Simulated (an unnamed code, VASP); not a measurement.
## AlCu: VASP beside the unnamed code

File INCAR:

```
SYSTEM = AlCu
PREC = Accurate
ENCUT = 520
EDIFF = 1E-6
ISMEAR = 0
SIGMA = 0.1
LREAL = .FALSE.
LASPH = .TRUE.
NELM = 100
ALGO = Normal
ISIF = 2
LWAVE = .FALSE.
LCHARG = .TRUE.
GGA = PE
LELF = .TRUE.
LVHAR = .TRUE.
NBANDS = 22
```

File KPOINTS:

```
regular mesh
0
G
  6 6 6
  0 0 0
```

POSCAR

```
AlCu
1.0
    1.8681124400      1.0785552200      6.1012296700
   -1.8681124400      1.0785552200      6.1012296700
    0.0000000000     -2.1571104400      6.1012296700
Al Cu
2 2
Direct
    0.4375000000      0.4375000000      0.4375000000
    0.5625000000      0.5625000000      0.5625000000
    0.9375000000      0.9375000000      0.9375000000
    0.0625000000      0.0625000000      0.0625000000
```

Input for the unnamed code:

```yaml
crystal:
  lattice:
    - [1.86811244, 1.07855522, 6.10122967]
    - [-1.86811244, 1.07855522, 6.10122967]
    - [0.0, -2.15711044, 6.10122967]
  atoms:
    - { symbol: Al, position: [0.4375, 0.4375, 0.4375] }
    - { symbol: Al, position: [0.5625, 0.5625, 0.5625] }
    - { symbol: Cu, position: [0.9375, 0.9375, 0.9375] }
    - { symbol: Cu, position: [0.0625, 0.0625, 0.0625] }
basis:
  ecutwfc: 420
kpoints:
  mp_grid: { grid: [6, 6, 6] }
hamiltonian:
  xc: pbe
scf:
  occupations: { method: gaussian, width: 0.1 }
  lower_state_search: "off"
output:
  forces: true
  stress: true
  eigenvalues: true
```

Alike in both runs: task single point; functional PBE; k mesh 6 × 6 × 6; occupations gaussian, width 0.1 eV; no spin polarisation.

|  | VASP | unnamed code |
| --- | --- | --- |
| version | VASP 6.6.1 | unnamed code |
| potentials or method | VASP PAW PBE potentials, release 64 (Al, Cu), cutoff 520 eV | scalar-relativistic, plane waves, PAW |
| valence electrons in the cell | 28 | 44 |

The unnamed code gave:

- gap on the k mesh at the Fermi level (eV): none
- pressure (GPa): 12.6
- traceless stress, the component that is largest in VASP (GPa): 5.79
- rms of the force components (eV/Å): 0.743

Problem. Estimate VASP's values.

Solution. gap on the k mesh at the Fermi level (eV): none; pressure (GPa): 12.7; traceless stress, the component that is largest in VASP (GPa): 5.80; rms of the force components (eV/Å): 0.737.

Atom by atom the forces differ by 0.007 eV/Å (rms over components). A gap of «none» marks a metal or a gap that the smearing closes. The functional is the same, so the differences come from potentials, cutoffs and numerics. VASP's potentials hold 28 valence electrons a cell and the unnamed code's 44, so a difference there can come from the potentials and not from the codes.

Cost of the runs:

|  | VASP | unnamed code |
| --- | --- | --- |
| wall time | not given | 7.8 s |
| run on | 1 core | 1 thread |
| processor | AMD EPYC 7R13 | Arm Neoverse N1 |
| launch command | `mpirun -np 1 vasp_std > vasp.out` | `dft run input.yaml --threads 1 --pin off --max-ram 2560MiB --backend cpu --events-out ev --progress --plain --runs-dir out` |

Each time is that of a single run on a shared host, so it is rough. A time includes anything else that the run computed. The unnamed code was a development build.
